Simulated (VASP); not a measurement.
Input of a VASP 6.6.1 run:

File INCAR:

```
SYSTEM = WS2
PREC     = Accurate       ! precision mode
ENCUT    = 520            ! plane-wave cutoff, eV
EDIFF    = 1E-6           ! SCF threshold, eV
ISMEAR   = -1             ! smearing method
SIGMA    = 0.05           ! smearing width, eV
LREAL    = .FALSE.        ! projectors in reciprocal space
LASPH    = .TRUE.         ! aspherical terms in the spheres
NELM     = 100            ! most SCF steps
ALGO     = Normal         ! electronic algorithm
ISIF     = 2              ! what is computed and relaxed
LWAVE    = .FALSE.        ! write WAVECAR
LCHARG   = .TRUE.         ! write CHGCAR
GGA      = B5             ! functional
ALDAX    = 1.0          
AGGAX    = 1.0          
AGGAC    = 1.0          
ALDAC    = 0.0          
IVDW     = 13             ! dispersion correction
VDW_S6   = 1.0          
VDW_S8   = 2.34076671   
VDW_A1   = 0.44488865   
VDW_A2   = 4.0933009    
LELF     = .TRUE.         ! ELF
LVHAR    = .TRUE.       
NBANDS   = 49             ! bands
```

Contents of KPOINTS:

```
Automatic mesh
0
G
  10 10 1
  0 0 0
```

The input POSCAR:

```
WS2
1.0
    3.1946699364      0.0000000000      0.0000000000
   -1.5973349682      2.7666653216      0.0000000000
    0.0000000000      0.0000000000     27.0830957559
W S
3 6
Direct
    0.6666666667      0.3333333333      0.4384741126
    0.6666666667      0.3333333333      0.8809475203
    0.0000000000      0.0000000000      0.6597562309
    0.6666666667      0.3333333333      0.6015550075
    0.0000000000      0.0000000000      0.3800761032
    0.0000000000      0.0000000000      0.8227506443
    0.6666666667      0.3333333333      0.7179584187
    0.0000000000      0.0000000000      0.4966694966
    0.0000000000      0.0000000000      0.9393464560
```

Potentials or basis: VASP PAW PBE potentials, release 64 (W_sv, S).

Launch:

```console
$ cat potpaw_PBE.64/W_sv/POTCAR potpaw_PBE.64/S/POTCAR > POTCAR
$ mpirun -np 1 vasp_std > vasp.out
```

Problem. Predict the band gap on the k mesh.

Solution. 1.14 eV (least direct gap 2.05 eV).

Problem. Estimate the largest force.

Solution. 0.039 eV/Å.

Problem. Estimate the dispersion energy per atom.

Solution. -0.786 eV.

Forces on the atoms (eV/Å):
```
W    0.000  0.000 -0.007
W    0.000  0.000  0.007
W    0.000  0.000  0.000
S    0.000  0.000 -0.033
S    0.000  0.000 -0.039
S    0.000  0.000 -0.025
S    0.000  0.000  0.031
S    0.000  0.000  0.027
S    0.000  0.000  0.039
```

Caveat: there is no dipole correction, which matters where the two faces differ; the PAW data sets were made with another functional, which shifts forces and pressure a little; spin-orbit coupling is left out, which moves the levels of the heavy elements.

Run time: the BLYP+D4 single point behind this (9 atoms in its input) took 3.4 min (wall time) on one MPI rank of Intel Xeon 6975P-C (Granite Rapids). The host was shared with other jobs, which can slow a run.
